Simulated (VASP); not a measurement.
# V (Im-3m) in VASP: single point with LDA

Aim: the single point of V with LDA.

Program: VASP 6.6.1. These are calculated values, not measurements. Logs are shortened: lines on timing, memory, paths and dates and some standing lists are left out, and cuts for length are marked.

## (1) The cell of the first run

The structure is cubic, space group Im-3m (No. 229). The conventional cell has a = 2.926 Å, b = 2.926 Å, c = 2.926 Å, α = 90.00°, β = 90.00°, γ = 90.00°. Within 3.3 Å of V (site symmetry m-3m) lie 14 V at 2.53 to 2.93 Å.

## (2) Single point, LDA

File INCAR:

```
ALGO = Normal ; EDIFF = 1E-6
ENCUT = 500 ; GGA_COMPAT = F
ISIF = 2 ; ISMEAR = -1
LASPH = T ; LCHARG = F
LREAL = F ; LWAVE = F
NBANDS = 12 ; NELM = 120
PREC = Accurate ; SIGMA = 0.05
```

File KPOINTS:

```
k-points
0
Gamma
  23 23 23
```

File POSCAR:

```
V
1.0
   -1.4629961724      1.4629961724      1.4629961724
    1.4629961724     -1.4629961724      1.4629961724
    1.4629961724      1.4629961724     -1.4629961724
V
1
Direct
    0.0000000000      0.0000000000      0.0000000000
```

Potentials or basis: VASP PAW LDA potentials, release 64 (V_sv).

Started as:

```console
$ cat potpaw_LDA.64/V_sv/POTCAR > POTCAR
$ mpirun -np 1 vasp_std > vasp.out
```

OUTCAR:

```text
EDIFF = 1E-6
   ENCUT = 500
   ISIF = 2
   ISMEAR = -1
   LASPH = T
   LREAL = F
   NELM = 120
   PREC = Accurate

 ion  position               nearest neighbor table
   1  0.000  0.000  0.000-

  LATTYP: Found a body centered cubic cell.
 ALAT       =     2.9259923448

  Lattice vectors:

 A1 = (  -1.4629961724,   1.4629961724,   1.4629961724)
 A2 = (   1.4629961724,  -1.4629961724,   1.4629961724)
 A3 = (   1.4629961724,   1.4629961724,  -1.4629961724)

Analysis of symmetry for initial positions (statically):
=====================================================================
 Subroutine PRICEL returns:
 Original cell was already a primitive cell.

 Routine SETGRP: Setting up the symmetry group for a
 body centered cubic supercell.

 Subroutine GETGRP returns: Found 48 space group operations
 (whereof 48 operations were pure point group operations)
 out of a pool of 48 trial point group operations.

The static configuration has the point symmetry O_h .

Analysis of symmetry for dynamics (positions and initial velocities):
=====================================================================
 Subroutine PRICEL returns:
 Original cell was already a primitive cell.

 Routine SETGRP: Setting up the symmetry group for a
 body centered cubic supercell.

 Subroutine GETGRP returns: Found 48 space group operations
 (whereof 48 operations were pure point group operations)
 out of a pool of 48 trial point group operations.

The dynamic configuration has the point symmetry O_h .

 Subroutine INISYM returns: Found 48 space group operations
 (whereof 48 operations are pure point group operations),
 and found     1 'primitive' translations

----------------------------------------------------------------------------------------

                                     Primitive cell

  volume of cell :      12.5253

  direct lattice vectors                    reciprocal lattice vectors
    -1.462996172  1.462996172  1.462996172     0.000000000  0.341764394  0.341764394
     1.462996172 -1.462996172  1.462996172     0.341764394  0.000000000  0.341764394
     1.462996172  1.462996172 -1.462996172     0.341764394  0.341764394  0.000000000

  length of vectors
     2.533983702  2.533983702  2.533983702     0.483327841  0.483327841  0.483327841

  position of ions in fractional coordinates (direct lattice)
     0.000000000  0.000000000  0.000000000

  ion indices of the primitive-cell ions
   primitive index   ion index
                 1           1

----------------------------------------------------------------------------------------

 KPOINTS: k-points

Automatic generation of k-mesh.
 Grid dimensions read from file:
 generate k-points for:   23   23   23

 Generating k-lattice:

  Cartesian coordinates                     Fractional coordinates (reciprocal lattice)
     0.000000000  0.014859321  0.014859321     0.043478261  0.000000000  0.000000000
     0.014859321  0.000000000  0.014859321     0.000000000  0.043478261  0.000000000
     0.014859321  0.014859321  0.000000000     0.000000000  0.000000000  0.043478261

  Length of vectors
     0.021014254  0.021014254  0.021014254

  Shift w.r.t. Gamma in fractional coordinates (k-lattice)
     0.000000000  0.000000000  0.000000000

 Subroutine IBZKPT returns following result:
 ===========================================

 Found    364 irreducible k-points:

 Following reciprocal coordinates:
            Coordinates               Weight
  0.000000  0.000000  0.000000      1.000000
  0.043478  0.000000  0.000000     12.000000
  0.086957  0.000000  0.000000     12.000000
  0.130435  0.000000  0.000000     12.000000
  0.173913  0.000000  0.000000     12.000000
  0.217391  0.000000  0.000000     12.000000
[... 16 lines left out ...]
  0.478261  0.043478  0.000000     24.000000
  0.086957  0.086957  0.000000     24.000000
 [... further k-points ...]
   k-points           NKPTS =    364   k-points in BZ     NKDIM =    364   number of bands    NBANDS=     12
   number of dos      NEDOS =    301   number of ions     NIONS =      1
   total plane-waves  NPLWV =   5832
   dimension x,y,z NGX =    18 NGY =   18 NGZ =   18
   dimension x,y,z NGXF=    36 NGYF=   36 NGZF=   36
   ions per type =               1
   NGX,Y,Z   is equivalent  to a cutoff of  11.81, 11.81, 11.81 a.u.
   NGXF,Y,Z  is equivalent  to a cutoff of  23.62, 23.62, 23.62 a.u.
 SYSTEM =  unknown system
   PREC   = accura    normal or accurate (medium, high low for compatibility)
   ISTART =      0    job   : 0-new  1-cont  2-samecut
   ICHARG =      2    charge: 1-file 2-atom 10-const
   ISPIN  =      1    spin polarized calculation?
   LNONCOLLINEAR =      F non collinear calculations
   LSORBIT =      F    spin-orbit coupling
   LASPH  =      T    aspherical Exc in radial PAW
   ENCUT  =  500.0 eV  36.75 Ry    6.06 a.u.   4.62  4.62  4.62*2*pi/ulx,y,z
   NELM   =    120;   NELMIN=  2; NELMDL= -5     # of ELM steps
   EDIFF  = 0.1E-05   stopping-criterion for ELM
   LREAL  =      F    real-space projection
   EDIFFG = 0.1E-04   stopping-criterion for IOM
   NSW    =      0    number of steps for IOM
   IBRION =     -1    ionic relax: 0-MD 1-quasi-New 2-CG
   NFREE  =      0    steps in history (QN), initial steepest desc. (CG)
   ISIF   =      2    stress and relaxation
   ISYM   =      2    0-nonsym 1-usesym 2-fastsym
   POTIM  = 0.5000    time-step for ionic-motion
   TEBEG  =    0.0;   TEEND  =   0.0 temperature during run
   PSTRESS=    0.0 pullay stress
   NELECT =      13.0000    total number of electrons
   NUPDOWN=      -1.0000    fix difference up-down
   EMIN   =  10.00;   EMAX   =-10.00  energy-range for DOS
   EFERMI =   0.00;   METHOD = LEGACY
   ISMEAR =    -1;   SIGMA  =   0.05  broadening in eV -4-tet -1-fermi 0-gaus
   EFERMI_NEDOS =   21; number of points for ismear=-14 and -15
   IALGO  =     38    algorithm
   IMIX   =      4    mixing-type and parameters
     AMIX     =   0.40;   BMIX     =  1.00
     AMIX_MAG =   1.60;   BMIX_MAG =  1.00
  volume/ion in A,a.u.               =      12.53        84.53
  Fermi-wavevector in a.u.,A,eV,Ry     =   1.657522  3.132263 37.380385  2.747381
  Thomas-Fermi vector in A             =   2.745261
   LORBIT       =      0    0 simple, 1 ext, 2 COOP (PROOUT), +10 PAW based schemes
   GGA     = CA    functional components
   LHFCALC =     F    Hartree Fock is set to
   AEXX    =    0.0000 exact exchange contribution
   IVDW    =     0    specifies the selected vdW correction
   LEPSILON=     F    determine dielectric tensor
   LRPA    =     F    only Hartree local field effects (RPA)
 non-spin polarized calculation
  energy-cutoff  :      500.00
  volume of cell :       12.53
 maximum number of plane-waves:       331
   NGX =  9   NGY =  9   NGZ =  9

 number of electron      13.0000012 magnetization

 Free energy of the ion-electron system (eV)
  ---------------------------------------------------
  ext. energy  EPLUGINS =         0.00000000
  ---------------------------------------------------
  free energy    TOTEN  =        -9.95575916 eV

  energy without entropy =       -9.94199612  energy(sigma->0) =       -9.94887764

 E-fermi :  10.4268     XC(G=0): -13.6307

 val. band max:       10.4264818719   @ k =   0.3043   0.1304   0.0435
 cond. band min:      10.4269316535   @ k =  -0.3043   0.3913   0.1304
 fundamental gap:      0.0004497816
 Fermi energy:        10.4268331661

 k-point     1 :       0.0000    0.0000    0.0000
  band No.  band energies     occupation
      1     -52.4635      2.00000
      2     -26.0298      2.00000
      3     -26.0298      2.00000
      4     -26.0298      2.00000
      5       3.7677      2.00000
      6      10.8213      0.00075
      7      10.8213      0.00075
      8      10.8213      0.00075
      9      13.0076      0.00000
     10      13.0076      0.00000
     11      31.5290      0.00000
     12      31.5290      0.00000

 k-point     2 :       0.0435    0.0000    0.0000
  band No.  band energies     occupation
      1     -52.4585      2.00000
      2     -26.0525      2.00000
      3     -26.0366      2.00000
      4     -26.0300      2.00000
      5       3.8501      2.00000
      6      10.7846      0.00156
      7      10.8145      0.00086
      8      10.8821      0.00022
      9      12.9634      0.00000
     10      13.0098      0.00000
     11      31.4236      0.00000
     12      31.5299      0.00000

 k-point     3 :       0.0870    0.0000    0.0000
  band No.  band energies     occupation
      1     -52.4437      2.00000
      2     -26.1187      2.00000
      3     -26.0564      2.00000
      4     -26.0305      2.00000
      5       4.0928      2.00000
      6      10.6785      0.01294
      7      10.7865      0.00150
      8      11.0622      0.00001
      9      12.8500      0.00000
     10      13.0173      0.00000
     11      31.0928      0.00000
     12      31.4936      0.00000
[... 286 lines left out ...]
 k-point    23 :       0.4783    0.0435    0.0000
  band No.  band energies     occupation
      1     -52.1850      2.00000
      2     -27.1856      2.00000
      3     -26.3936      2.00000
      4     -26.0498      2.00000
      5       7.0417      2.00000
      6       9.1298      2.00000
      7      12.1930      0.00000
      8      13.0214      0.00000
      9      13.5623      0.00000
     10      15.1036      0.00000
     11      21.5464      0.00000
     12      26.8810      0.00000

 k-point    24 :       0.0870    0.0870    0.0000
  band No.  band energies     occupation
      1     -52.4069      2.00000
      2     -26.2813      2.00000
      3     -26.0863      2.00000
      4     -26.0518      2.00000
      5       4.7064      2.00000
      6      10.4888      0.44879
      7      10.5736      0.10082
      8      11.5661      0.00000
      9      12.6160      0.00000
     10      13.0831      0.00000
     11      30.2578      0.00000
     12      31.1389      0.00000

 [... further k-points ...]
[... 5 lines left out ...]
  --------------------------------------------------------------------------------------
  -------------------------------------------------------------------------------------
  Total        0.0303704      0.0303704      0.0303704      0.0000000      0.0000000      0.0000000
  in kB        3.8848262      3.8848262      3.8848262      0.0000000      0.0000000      0.0000000
  external PRESSURE =       3.8848262 kB  Pullay stress =       0.0000000 kB

 VOLUME and BASIS-vectors are now :
 -----------------------------------------------------------------------------
  energy-cutoff  :      500.00
  volume of cell :       12.53
      direct lattice vectors                 reciprocal lattice vectors
    -1.462996172  1.462996172  1.462996172     0.000000000  0.341764394  0.341764394
     1.462996172 -1.462996172  1.462996172     0.341764394  0.000000000  0.341764394
     1.462996172  1.462996172 -1.462996172     0.341764394  0.341764394  0.000000000

 POSITION                                       TOTAL-FORCE (eV/Angst)
 -----------------------------------------------------------------------------------
      0.00000      0.00000      0.00000        -0.000000      0.000000     -0.000000
 -----------------------------------------------------------------------------------
    total drift:                                0.000000      0.000000      0.000000

  FREE ENERGIE OF THE ION-ELECTRON SYSTEM (eV)
  ---------------------------------------------------
  free  energy   TOTEN  =        -9.9557591623 eV

  energy  without entropy=       -9.9419961225  energy(sigma->0) =       -9.94887764
```

Wall time 28 s (1 thread of Intel Xeon (Emerald Rapids), shared host); peak memory 0.16 GiB.

What came out:

```yaml
Free_energy: -9.9558 eV
Pressure: 0.4 GPa
Band_gap_on_the_k_mesh: zero (an odd number of electrons rules out a gap without spin polarisation)
```
